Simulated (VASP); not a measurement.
# TiB2 (AlB2 type) (P6/mmm) in VASP: relaxation of cell and atoms with r2SCAN

Aim: the relaxation of cell and atoms of TiB2 (AlB2 type) with r2SCAN.

Program: VASP 6.6.1. These are calculated values, not measurements. Logs are shortened: lines on timing, memory, paths and dates and some standing lists are left out, and cuts for length are marked.

### 1 The cell of the first run

The structure is hexagonal, space group P6/mmm (No. 191). Conventional cell: a = 3.158 Å, b = 3.158 Å, c = 3.474 Å, α = 90.00°, β = 90.00°, γ = 120.00°. Ti (site symmetry 6/mmm) has 12 B at 2.52 Å and 6 Ti at 3.16 Å within 3.3 Å. Within 2.4 Å of B (site symmetry -6m2) lie 3 B at 1.82 Å.

### 2 Relaxation of cell and atoms, r2SCAN

Contents of POSCAR:

```
TiB2
1.0
    3.1579068305      0.0000000000      0.0000000000
   -1.5789534152      2.7348275380      0.0000000000
    0.0000000000      0.0000000000      3.4736975135
Ti B
1 2
Direct
    0.0000000000      0.0000000000      0.0000000000
    0.3333333333      0.6666666667      0.5000000000
    0.6666666667      0.3333333333      0.5000000000
```

Contents of INCAR.step1:

```
PREC = Accurate
ENCUT = 600
ISMEAR = -1
SIGMA = 0.08
LREAL = False
LASPH = True
NELM = 100
GGA = PE
ALGO = Normal
EDIFF = 1E-4
LWAVE = True
LCHARG = False
```

Contents of INCAR.step2:

```
PREC = Accurate
ENCUT = 600
EDIFF = 1E-6
ISMEAR = -1
SIGMA = 0.08
LREAL = False
LASPH = True
NELM = 100
ALGO = Normal
ISIF = 3
LWAVE = False
LCHARG = False
METAGGA = R2SCAN
LMIXTAU = True
IBRION = 2
NSW = 60
EDIFFG = -0.005
ISTART = 1
```

Contents of KPOINTS:

```
regular mesh
0
Gamma
  12 12 10
```

Potentials or basis: VASP PAW PBE potentials, release 64 (Ti_sv, B).

Run with:

```bash
$ cat potpaw_PBE.64/Ti_sv/POTCAR potpaw_PBE.64/B/POTCAR > POTCAR
$ cp INCAR.step1 INCAR
$ mpirun -np 1 vasp_std > vasp.out
$ cp INCAR.step2 INCAR
$ mpirun -np 1 vasp_std > vasp.out
```

OUTCAR:

```text
PREC = Accurate
   ENCUT = 600
   EDIFF = 1E-6
   ISMEAR = -1
   LREAL = False
   LASPH = True
   NELM = 100
   ISIF = 3
   METAGGA = R2SCAN
   IBRION = 2
   NSW = 60
   EDIFFG = -0.005
   ISTART = 1

 ion  position               nearest neighbor table
   1  0.000  0.000  0.000-   2 2.52   3 2.52   2 2.52   3 2.52   2 2.52   2 2.52   3 2.52   3 2.52
                             3 2.52   3 2.52   2 2.52   2 2.52
   2  0.333  0.667  0.500-   3 1.82   3 1.82   3 1.82   1 2.52   1 2.52   1 2.52   1 2.52   1 2.52
                             1 2.52
   3  0.667  0.333  0.500-   2 1.82   2 1.82   2 1.82   1 2.52   1 2.52   1 2.52   1 2.52   1 2.52
                             1 2.52

  LATTYP: Found a hexagonal cell.
 ALAT       =     3.1579068305
 C/A-ratio  =     1.1000000000

  Lattice vectors:

 A1 = (   3.1579068305,   0.0000000000,   0.0000000000)
 A2 = (  -1.5789534152,   2.7348275380,   0.0000000000)
 A3 = (   0.0000000000,   0.0000000000,   3.4736975135)

Analysis of symmetry for initial positions (statically):
=====================================================================
 Subroutine PRICEL returns:
 Original cell was already a primitive cell.

 Routine SETGRP: Setting up the symmetry group for a
 hexagonal supercell.

 Subroutine GETGRP returns: Found 24 space group operations
 (whereof 24 operations were pure point group operations)
 out of a pool of 24 trial point group operations.

The static configuration has the point symmetry D_6h.

Analysis of symmetry for dynamics (positions and initial velocities):
=====================================================================
 Subroutine PRICEL returns:
 Original cell was already a primitive cell.

 Routine SETGRP: Setting up the symmetry group for a
 hexagonal supercell.

 Subroutine GETGRP returns: Found 24 space group operations
 (whereof 24 operations were pure point group operations)
 out of a pool of 24 trial point group operations.

The dynamic configuration has the point symmetry D_6h.

 Subroutine INISYM returns: Found 24 space group operations
 (whereof 24 operations are pure point group operations),
 and found     1 'primitive' translations

----------------------------------------------------------------------------------------

                                     Primitive cell

  volume of cell :      30.0000

  direct lattice vectors                    reciprocal lattice vectors
     3.157906830  0.000000000  0.000000000     0.316665454  0.182826885  0.000000000
    -1.578953415  2.734827538  0.000000000     0.000000000  0.365653770  0.000000000
     0.000000000  0.000000000  3.473697513     0.000000000  0.000000000  0.287877685

  length of vectors
     3.157906830  3.157906830  3.473697513     0.365653770  0.365653770  0.287877685

  position of ions in fractional coordinates (direct lattice)
     0.000000000  0.000000000  0.000000000
     0.333333333  0.666666667  0.500000000
[... 78 lines left out ...]
   NELM   =    100;   NELMIN=  2; NELMDL=  0     # of ELM steps
   EDIFF  = 0.1E-05   stopping-criterion for ELM
   LREAL  =      F    real-space projection
   EDIFFG = -.5E-02   stopping-criterion for IOM
   NSW    =     60    number of steps for IOM
   IBRION =      2    ionic relax: 0-MD 1-quasi-New 2-CG
   NFREE  =      1    steps in history (QN), initial steepest desc. (CG)
   ISIF   =      3    stress and relaxation
   ISYM   =      2    0-nonsym 1-usesym 2-fastsym
   POTIM  = 0.5000    time-step for ionic-motion
   TEBEG  =    0.0;   TEEND  =   0.0 temperature during run
   PSTRESS=    0.0 pullay stress
   NELECT =      18.0000    total number of electrons
   NUPDOWN=      -1.0000    fix difference up-down
   EMIN   =  10.00;   EMAX   =-10.00  energy-range for DOS
   EFERMI =   0.00;   METHOD = LEGACY
   ISMEAR =    -1;   SIGMA  =   0.08  broadening in eV -4-tet -1-fermi 0-gaus
   EFERMI_NEDOS =   21; number of points for ismear=-14 and -15
   IALGO  =     38    algorithm
   IMIX   =      4    mixing-type and parameters
     AMIX     =   0.40;   BMIX     =  1.00
     AMIX_MAG =   1.60;   BMIX_MAG =  1.00
  volume/ion in A,a.u.               =      10.00        67.48
  Fermi-wavevector in a.u.,A,eV,Ry     =   1.380782  2.609300 25.940325  1.906560
  Thomas-Fermi vector in A             =   2.505628
   LORBIT       =      0    0 simple, 1 ext, 2 COOP (PROOUT), +10 PAW based schemes
   METAGGA = R2SCAN    functional components
   LHFCALC =     F    Hartree Fock is set to
   AEXX    =    0.0000 exact exchange contribution
   IVDW    =     0    specifies the selected vdW correction
   LEPSILON=     F    determine dielectric tensor
   LRPA    =     F    only Hartree local field effects (RPA)
 conjugate gradient relaxation of ions
 non-spin polarized calculation
  energy-cutoff  :      600.00
  volume of cell :       30.00
 maximum number of plane-waves:      1016
 NGX is ok and might be reduce to    28
   NGX = 13   NGY = 13   NGZ = 13

--------------------------------------- Ionic step        1  -------------------------------------------

 number of electron      18.0000000 magnetization

 Free energy of the ion-electron system (eV)
  ---------------------------------------------------
  ext. energy  EPLUGINS =         0.00000000
  ---------------------------------------------------
  free energy    TOTEN  =       -30.51872885 eV

  energy without entropy =      -30.51006285  energy(sigma->0) =      -30.51439585

 E-fermi :   8.5008     XC(G=0): -12.9032

 val. band max:        8.4908158251   @ k =   0.0000   0.0000   0.5000
 cond. band min:       8.5148453345   @ k =   0.0833   0.0000   0.3000
 fundamental gap:      0.0240295095
 Fermi energy:         8.5008468417

 k-point     1 :       0.0000    0.0000    0.0000
  band No.  band energies     occupation
      1     -51.3405      2.00000
      2     -26.6319      2.00000
      3     -26.3561      2.00000
      4     -26.3560      2.00000
      5      -5.0855      2.00000
      6       5.6885      2.00000
      7       6.2540      2.00000
      8       6.2540      2.00000
      9       6.5589      2.00000
     10      10.0377      0.00000
     11      10.0377      0.00000
     12      11.4656      0.00000
     13      11.4656      0.00000
[... 626 lines left out ...]
--------------------------------------- Ionic step        8  -------------------------------------------

 number of electron      18.0000002 magnetization

 Free energy of the ion-electron system (eV)
  ---------------------------------------------------
  ext. energy  EPLUGINS =         0.00000000
  ---------------------------------------------------
  free energy    TOTEN  =       -30.98266998 eV

  energy without entropy =      -30.97521362  energy(sigma->0) =      -30.97894180

 E-fermi :  10.1696     XC(G=0): -13.7511

 val. band max:       10.1289184051   @ k =   0.0833   0.0833   0.3000
 cond. band min:      10.1792347696   @ k =   0.0833   0.0000   0.3000
 fundamental gap:      0.0503163645
 Fermi energy:        10.1696083050

 k-point     1 :       0.0000    0.0000    0.0000
  band No.  band energies     occupation
      1     -49.2355      2.00000
      2     -24.5507      2.00000
      3     -24.2221      2.00000
      4     -24.2221      2.00000
      5      -4.3323      2.00000
      6       7.3886      2.00000
      7       7.3886      2.00000
      8       7.5477      2.00000
      9       7.9648      2.00000
     10      12.1462      0.00000
     11      12.1462      0.00000
     12      14.0150      0.00000
     13      14.0150      0.00000
[... 398 lines left out ...]
  FREE ENERGIE OF THE ION-ELECTRON SYSTEM (eV)
  ---------------------------------------------------
  free  energy   TOTEN  =       -30.9826699805 eV

  energy  without entropy=      -30.9752136236  energy(sigma->0) =      -30.97894180

 reached required accuracy - stopping structural energy minimisation
```

OUTCAR.step1:

```text
PREC = Accurate
   ENCUT = 600
   ISMEAR = -1
   LREAL = False
   LASPH = True
   NELM = 100
[... 611 lines left out ...]
      0.00000      0.00000      0.00000         0.000000      0.000000      0.000000
     -0.00000      1.82322      1.73685         0.000000      0.000000      0.000000
      1.57895      0.91161      1.73685        -0.000000      0.000000     -0.000000
 -----------------------------------------------------------------------------------
    total drift:                               -0.000000      0.000000      0.000000

  FREE ENERGIE OF THE ION-ELECTRON SYSTEM (eV)
  ---------------------------------------------------
  free  energy   TOTEN  =       -23.9996022006 eV

  energy  without entropy=      -23.9904088908  energy(sigma->0) =      -23.99500555
```

OSZICAR.step1:

```text
N       E                     dE             d eps       ncg     rms          rms(c)
DAV:   1     0.132803238149E+03    0.13280E+03   -0.10041E+04  2964   0.169E+03
DAV:   2    -0.180079634087E+02   -0.15081E+03   -0.14712E+03  3014   0.401E+02
DAV:   3    -0.287447848475E+02   -0.10737E+02   -0.10503E+02  4577   0.979E+01
DAV:   4    -0.290963239724E+02   -0.35154E+00   -0.35113E+00  3878   0.164E+01
DAV:   5    -0.291073979130E+02   -0.11074E-01   -0.11072E-01  4488   0.259E+00    0.139E+01
DAV:   6    -0.240748020500E+02    0.50326E+01   -0.31350E+01  4108   0.562E+01    0.399E+00
DAV:   7    -0.240204006624E+02    0.54401E-01   -0.29144E+00  3661   0.194E+01    0.258E+00
DAV:   8    -0.240181510668E+02    0.22496E-02   -0.35701E-01  4248   0.597E+00    0.106E+00
DAV:   9    -0.240007121219E+02    0.17439E-01   -0.14312E-01  4084   0.476E+00    0.299E-01
DAV:  10    -0.239995484890E+02    0.11636E-02   -0.75680E-03  3784   0.105E+00    0.625E-02
DAV:  11    -0.239996022006E+02   -0.53712E-04   -0.80041E-04  4193   0.318E-01
   1 F= -.23999602E+02 E0= -.23995006E+02  d E =-.919331E-02
```

Run time: 29 min. Hardware: 1 thread of Oxide Virtual Turin-like, shared host; peak memory 0.18 GiB.

What came out:

* Free energy: -30.9827 eV
* Relaxed volume: 8.54 Å³/atom
* Relaxed cell: a = 3.027 Å, b = 3.027 Å, c = 3.228 Å, α = 90.00°, β = 90.00°, γ = 120.00°
* Space group after relaxing (to 0.05 Å): P6/mmm (No. 191)
* Energy gained by relaxing: 154.6 meV/atom
* Ionic steps: 8
* Pressure after relaxing: 0.0 GPa
* Band gap on the k mesh: zero (band 9 reaches 10.50 eV, above the bottom of band 10 at 9.88 eV)

Step by step:
| step | energy change (eV) | largest force (eV/Å) | pressure (GPa) | volume (Å³) |
| --- | --- | --- | --- | --- |
| 1 | 0.0000 | 0.0000 | -29.50 | 30.00 |
| 2 | -0.0996 | 0.0000 | 41.21 | 22.69 |
| 3 | -0.4475 | 0.0000 | -0.49 | 25.78 |
| 4 | -0.4477 | 0.0000 | 0.22 | 25.70 |
| 5 | -0.4639 | 0.0000 | 0.41 | 25.58 |
| 6 | -0.4639 | 0.0000 | 0.44 | 25.58 |
| 7 | -0.4639 | 0.0000 | -0.29 | 25.66 |
| 8 | -0.4639 | 0.0000 | -0.04 | 25.62 |

Final structure:
```cif
data_structure
_symmetry_space_group_name_H-M 'P 1'
_symmetry_Int_Tables_number 1
_cell_length_a 3.0273
_cell_length_b 3.0273
_cell_length_c 3.2282
_cell_angle_alpha 90.000
_cell_angle_beta 90.000
_cell_angle_gamma 120.000
_cell_volume 25.62
loop_
_atom_site_label
_atom_site_type_symbol
_atom_site_fract_x
_atom_site_fract_y
_atom_site_fract_z
_atom_site_occupancy
Ti1 Ti 0.00000 0.00000 0.00000 1
B1 B 0.33333 0.66667 0.50000 1
B2 B 0.66667 0.33333 0.50000 1
```

Caveat: the PAW data sets were made with another functional, which shifts forces and pressure a little.
